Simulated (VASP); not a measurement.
# NbSb (zincblende type) (F-43m) in VASP: relaxation of cell and atoms with PBE

Aim: the relaxation of cell and atoms of NbSb (zincblende type) with PBE.

Everything below comes from runs of VASP 6.6.1. Logs are shortened: lines on timing, memory, paths and dates and some standing lists are left out, and cuts for length are marked.

### 1 The cell of the first run

Symmetry: F-43m, No. 216, cubic system. Conventional cell: a = 6.439 Å, b = 6.439 Å, c = 6.439 Å, α = 90.00°, β = 90.00°, γ = 90.00°. Nb (site symmetry -43m) has 4 Sb at 2.79 Å within 3.7 Å. Sb (site symmetry -43m) has 4 Nb at 2.79 Å within 3.7 Å.

### 2 Relaxation of cell and atoms, PBE

Contents of INCAR:

```
SYSTEM = NbSb
ALGO = Normal ; EDIFF = 1E-6
EDIFFG = -0.005 ; ENCUT = 600
GGA = PE ; IBRION = 2
ISIF = 3 ; ISMEAR = -1
LASPH = .True. ; LCHARG = .False.
LREAL = .False. ; LWAVE = .False.
NELM = 60 ; NSW = 100
PREC = Accurate ; SIGMA = 0.05
```

Contents of KPOINTS:

```
k-points
0
Gamma
  10 10 10
  0 0 0
```

Contents of POSCAR:

```
NbSb
1.0
    0.0000000000      3.2195088072      3.2195088072
    3.2195088072      0.0000000000      3.2195088072
    3.2195088072      3.2195088072      0.0000000000
Nb Sb
1 1
Direct
    0.0000000000      0.0000000000      0.0000000000
    0.2500000000      0.2500000000      0.2500000000
```

Potentials or basis: VASP PAW PBE potentials, release 64 (Nb_sv, Sb).

On the command line:

```
cat potpaw_PBE.64/Nb_sv/POTCAR potpaw_PBE.64/Sb/POTCAR > POTCAR
mpirun -np 1 vasp_std > vasp.out
```

OUTCAR:

```text
SYSTEM = NbSb
   EDIFF = 1E-6
   EDIFFG = -0.005
   ENCUT = 600
   GGA = PE
   IBRION = 2
   ISIF = 3
   ISMEAR = -1
   LASPH = .True.
   LREAL = .False.
   NELM = 60
   NSW = 100
   PREC = Accurate

 ion  position               nearest neighbor table
   1  0.000  0.000  0.000-   2 2.79   2 2.79   2 2.79   2 2.79
   2  0.250  0.250  0.250-   1 2.79   1 2.79   1 2.79   1 2.79

  LATTYP: Found a face centered cubic cell.
 ALAT       =     6.4390176144

  Lattice vectors:

 A1 = (   0.0000000000,   3.2195088072,   3.2195088072)
 A2 = (   3.2195088072,   0.0000000000,   3.2195088072)
 A3 = (   3.2195088072,   3.2195088072,   0.0000000000)

Analysis of symmetry for initial positions (statically):
=====================================================================
 Subroutine PRICEL returns:
 Original cell was already a primitive cell.

 Routine SETGRP: Setting up the symmetry group for a
 face centered cubic supercell.

 Subroutine GETGRP returns: Found 24 space group operations
 (whereof 24 operations were pure point group operations)
 out of a pool of 48 trial point group operations.

The static configuration has the point symmetry T_d .

Analysis of symmetry for dynamics (positions and initial velocities):
=====================================================================
 Subroutine PRICEL returns:
 Original cell was already a primitive cell.

 Routine SETGRP: Setting up the symmetry group for a
 face centered cubic supercell.

 Subroutine GETGRP returns: Found 24 space group operations
 (whereof 24 operations were pure point group operations)
 out of a pool of 48 trial point group operations.

The dynamic configuration has the point symmetry T_d .

 Subroutine INISYM returns: Found 24 space group operations
 (whereof 24 operations are pure point group operations),
 and found     1 'primitive' translations

----------------------------------------------------------------------------------------

                                     Primitive cell

  volume of cell :      66.7419

  direct lattice vectors                    reciprocal lattice vectors
     0.000000000  3.219508807  3.219508807    -0.155303194  0.155303194  0.155303194
     3.219508807  0.000000000  3.219508807     0.155303194 -0.155303194  0.155303194
     3.219508807  3.219508807  0.000000000     0.155303194  0.155303194 -0.155303194

  length of vectors
     4.553073019  4.553073019  4.553073019     0.268993022  0.268993022  0.268993022

  position of ions in fractional coordinates (direct lattice)
     0.000000000  0.000000000  0.000000000
     0.250000000  0.250000000  0.250000000

  ion indices of the primitive-cell ions
   primitive index   ion index
                 1           1
                 2           2

----------------------------------------------------------------------------------------

 KPOINTS: k-points

Automatic generation of k-mesh.
 Grid dimensions read from file:
 generate k-points for:   10   10   10

 Generating k-lattice:

  Cartesian coordinates                     Fractional coordinates (reciprocal lattice)
    -0.015530319  0.015530319  0.015530319     0.100000000  0.000000000  0.000000000
     0.015530319 -0.015530319  0.015530319     0.000000000  0.100000000  0.000000000
     0.015530319  0.015530319 -0.015530319     0.000000000  0.000000000  0.100000000

  Length of vectors
     0.026899302  0.026899302  0.026899302

  Shift w.r.t. Gamma in fractional coordinates (k-lattice)
     0.000000000  0.000000000  0.000000000

 Subroutine IBZKPT returns following result:
 ===========================================

 Found     47 irreducible k-points:

 Following reciprocal coordinates:
            Coordinates               Weight
  0.000000  0.000000  0.000000      1.000000
  0.100000  0.000000  0.000000      8.000000
  0.200000  0.000000  0.000000      8.000000
  0.300000  0.000000  0.000000      8.000000
  0.400000  0.000000  0.000000      8.000000
  0.500000  0.000000  0.000000      4.000000
[... 16 lines left out ...]
  0.300000  0.300000  0.000000      6.000000
  0.400000  0.300000  0.000000     24.000000
 [... further k-points ...]
   k-points           NKPTS =     47   k-points in BZ     NKDIM =     47   number of bands    NBANDS=     13
   number of dos      NEDOS =    301   number of ions     NIONS =      2
   total plane-waves  NPLWV =  46656
   dimension x,y,z NGX =    36 NGY =   36 NGZ =   36
   dimension x,y,z NGXF=    72 NGYF=   72 NGZF=   72
   ions per type =               1   1
   NGX,Y,Z   is equivalent  to a cutoff of  13.14, 13.14, 13.14 a.u.
   NGXF,Y,Z  is equivalent  to a cutoff of  26.29, 26.29, 26.29 a.u.
 SYSTEM =  NbSb
   PREC   = accura    normal or accurate (medium, high low for compatibility)
   ISTART =      0    job   : 0-new  1-cont  2-samecut
   ICHARG =      2    charge: 1-file 2-atom 10-const
   ISPIN  =      1    spin polarized calculation?
   LNONCOLLINEAR =      F non collinear calculations
   LSORBIT =      F    spin-orbit coupling
   LASPH  =      T    aspherical Exc in radial PAW
   ENCUT  =  600.0 eV  44.10 Ry    6.64 a.u.   9.09  9.09  9.09*2*pi/ulx,y,z
   NELM   =     60;   NELMIN=  2; NELMDL= -5     # of ELM steps
   EDIFF  = 0.1E-05   stopping-criterion for ELM
   LREAL  =      F    real-space projection
   EDIFFG = -.5E-02   stopping-criterion for IOM
   NSW    =    100    number of steps for IOM
   IBRION =      2    ionic relax: 0-MD 1-quasi-New 2-CG
   NFREE  =      1    steps in history (QN), initial steepest desc. (CG)
   ISIF   =      3    stress and relaxation
   ISYM   =      2    0-nonsym 1-usesym 2-fastsym
   POTIM  = 0.5000    time-step for ionic-motion
   TEBEG  =    0.0;   TEEND  =   0.0 temperature during run
   PSTRESS=    0.0 pullay stress
   NELECT =      18.0000    total number of electrons
   NUPDOWN=      -1.0000    fix difference up-down
   EMIN   =  10.00;   EMAX   =-10.00  energy-range for DOS
   EFERMI =   0.00;   METHOD = LEGACY
   ISMEAR =    -1;   SIGMA  =   0.05  broadening in eV -4-tet -1-fermi 0-gaus
   EFERMI_NEDOS =   21; number of points for ismear=-14 and -15
   IALGO  =     38    algorithm
   IMIX   =      4    mixing-type and parameters
     AMIX     =   0.40;   BMIX     =  1.00
     AMIX_MAG =   1.60;   BMIX_MAG =  1.00
  volume/ion in A,a.u.               =      33.37       225.20
  Fermi-wavevector in a.u.,A,eV,Ry     =   1.057709  1.998779 15.221485  1.118748
  Thomas-Fermi vector in A             =   2.192991
   LORBIT       =      0    0 simple, 1 ext, 2 COOP (PROOUT), +10 PAW based schemes
   GGA     = PE    functional components
   LHFCALC =     F    Hartree Fock is set to
   AEXX    =    0.0000 exact exchange contribution
   IVDW    =     0    specifies the selected vdW correction
   LEPSILON=     F    determine dielectric tensor
   LRPA    =     F    only Hartree local field effects (RPA)
 conjugate gradient relaxation of ions
 non-spin polarized calculation
  energy-cutoff  :      600.00
  volume of cell :       66.74
 maximum number of plane-waves:      2252
   NGX = 19   NGY = 19   NGZ = 19

--------------------------------------- Ionic step        1  -------------------------------------------

 number of electron      17.9999999 magnetization

 Free energy of the ion-electron system (eV)
  ---------------------------------------------------
  ext. energy  EPLUGINS =         0.00000000
  ---------------------------------------------------
  free energy    TOTEN  =       -12.49019760 eV

  energy without entropy =      -12.45308547  energy(sigma->0) =      -12.47164154

------------------------ aborting loop because EDIFF is reached ----------------------------------------

  FORCE on cell =-STRESS in cart. coord.  units (eV):
  Direction    XX          YY          ZZ          XY          YZ          ZX
  --------------------------------------------------------------------------------------
  -------------------------------------------------------------------------------------
  Total       -1.6669394     -1.6669394     -1.6669394      0.0000000      0.0000000      0.0000000
  in kB      -40.0158051    -40.0158051    -40.0158051      0.0000000      0.0000000      0.0000000
  external PRESSURE =     -40.0158051 kB  Pullay stress =       0.0000000 kB

 VOLUME and BASIS-vectors are now :
 -----------------------------------------------------------------------------
  energy-cutoff  :      600.00
  volume of cell :       66.74
      direct lattice vectors                 reciprocal lattice vectors
     0.000000000  3.219508807  3.219508807    -0.155303194  0.155303194  0.155303194
     3.219508807  0.000000000  3.219508807     0.155303194 -0.155303194  0.155303194
     3.219508807  3.219508807  0.000000000     0.155303194  0.155303194 -0.155303194
[... 37 lines left out ...]
 POSITION                                       TOTAL-FORCE (eV/Angst)
 -----------------------------------------------------------------------------------
      0.00000      0.00000      0.00000         0.000000      0.000000      0.000000
      1.54503      1.54503      1.54503        -0.000000     -0.000000     -0.000000
 -----------------------------------------------------------------------------------
    total drift:                               -0.000000     -0.000000     -0.000000

  FREE ENERGIE OF THE ION-ELECTRON SYSTEM (eV)
  ---------------------------------------------------
  free  energy   TOTEN  =       -12.5099487512 eV

  energy  without entropy=      -12.4818797631  energy(sigma->0) =      -12.49591426

--------------------------------------- Ionic step        3  -------------------------------------------

 number of electron      18.0000001 magnetization

 Free energy of the ion-electron system (eV)
  ---------------------------------------------------
  ext. energy  EPLUGINS =         0.00000000
  ---------------------------------------------------
  free energy    TOTEN  =       -12.54967490 eV

  energy without entropy =      -12.51784536  energy(sigma->0) =      -12.53376013

 E-fermi :   5.8407     XC(G=0):  -9.3439

 val. band max:        5.8082094400   @ k =   0.2000   0.0000   0.0000
 cond. band min:       5.8472313524   @ k =   0.1000   0.0000   0.0000
 fundamental gap:      0.0390219124
 Fermi energy:         5.8407204760

 k-point     1 :       0.0000    0.0000    0.0000
  band No.  band energies     occupation
      1     -49.5692      2.00000
      2     -25.6421      2.00000
      3     -25.6421      2.00000
      4     -25.6421      2.00000
      5      -4.1991      2.00000
      6       3.1898      2.00000
      7       3.1898      2.00000
      8       3.1898      2.00000
      9       5.8764      0.65730
     10       5.8764      0.65730
     11       8.6931      0.00000
     12      10.9501      0.00000
     13      10.9501      0.00000

 k-point     2 :       0.1000    0.0000    0.0000
  band No.  band energies     occupation
      1     -49.5690      2.00000
      2     -25.6449      2.00000
      3     -25.6426      2.00000
      4     -25.6426      2.00000
      5      -4.1258      2.00000
      6       3.0542      2.00000
      7       3.2282      2.00000
      8       3.2282      2.00000
      9       5.8472      0.93498
     10       5.8472      0.93498
     11       8.8921      0.00000
[... 339 lines left out ...]
 k-point    24 :       0.4000    0.3000    0.0000
  band No.  band energies     occupation
      1     -49.5676      2.00000
      2     -25.6658      2.00000
      3     -25.6510      2.00000
      4     -25.6503      2.00000
      5      -3.2819      2.00000
      6       2.0998      2.00000
      7       3.7588      2.00000
      8       3.8447      2.00000
      9       5.2110      1.99999
     10       6.1972      0.00160
     11       6.9400      0.00000
     12       7.7123      0.00000
     13       8.0185      0.00000

 [... further k-points ...]

------------------------ aborting loop because EDIFF is reached ----------------------------------------

  FORCE on cell =-STRESS in cart. coord.  units (eV):
  Direction    XX          YY          ZZ          XY          YZ          ZX
  --------------------------------------------------------------------------------------
  -------------------------------------------------------------------------------------
  Total       -0.0088686     -0.0088686     -0.0088686      0.0000000      0.0000000      0.0000000
  in kB       -0.2280531     -0.2280531     -0.2280531      0.0000000      0.0000000      0.0000000
  external PRESSURE =      -0.2280531 kB  Pullay stress =       0.0000000 kB

 VOLUME and BASIS-vectors are now :
 -----------------------------------------------------------------------------
  energy-cutoff  :      600.00
  volume of cell :       62.31
      direct lattice vectors                 reciprocal lattice vectors
     0.000000000  3.146535481  3.146535481    -0.158904930  0.158904930  0.158904930
     3.146535481 -0.000000000  3.146535481     0.158904930 -0.158904930  0.158904930
     3.146535481  3.146535481  0.000000000     0.158904930  0.158904930 -0.158904930

 POSITION                                       TOTAL-FORCE (eV/Angst)
 -----------------------------------------------------------------------------------
      0.00000      0.00000      0.00000        -0.000000     -0.000000     -0.000000
      1.57327      1.57327      1.57327         0.000000      0.000000      0.000000
 -----------------------------------------------------------------------------------
    total drift:                               -0.000000     -0.000000      0.000000

  FREE ENERGIE OF THE ION-ELECTRON SYSTEM (eV)
  ---------------------------------------------------
  free  energy   TOTEN  =       -12.5496748951 eV

  energy  without entropy=      -12.5178453550  energy(sigma->0) =      -12.53376013

 reached required accuracy - stopping structural energy minimisation
```

Run time: 60 s. Hardware: 1 thread of Intel Xeon 8481C, shared host; peak memory 0.25 GiB.

What came out:

| Quantity | Value |
| --- | --- |
| Free energy | -12.5497 eV |
| Relaxed volume | 31.15 Å³/atom |
| Relaxed cell | a = 4.450 Å, b = 4.450 Å, c = 4.450 Å, α = 60.00°, β = 60.00°, γ = 60.00° |
| Space group after relaxing (to 0.1 Å) | F-43m (No. 216) |
| Energy gained by relaxing | 29.7 meV/atom |
| Ionic steps | 3 |
| Pressure after relaxing | 0.0 GPa |
| Band gap on the k mesh | zero (bands 9 and 10 overlap by 0.32 eV) |

Step by step:
| step | energy change (eV) | largest force (eV/Å) | pressure (GPa) | volume (Å³) |
| --- | --- | --- | --- | --- |
| 1 | 0.0000 | 0.0000 | -4.00 | 66.74 |
| 2 | -0.0198 | 0.0000 | 4.07 | 59.01 |
| 3 | -0.0595 | 0.0000 | -0.02 | 62.31 |

Final structure:
```
Nb Sb
1.0
     0.00000    3.14654    3.14654
     3.14654    0.00000    3.14654
     3.14654    3.14654    0.00000
Nb Sb
1 1
Direct
  0.00000 0.00000 0.00000
  0.25000 0.25000 0.25000
```

Caveat: spin-orbit coupling is left out, which moves the levels of the heavy elements.

The gap in the log of VASP goes by the Fermi energy; the results here count the filled bands.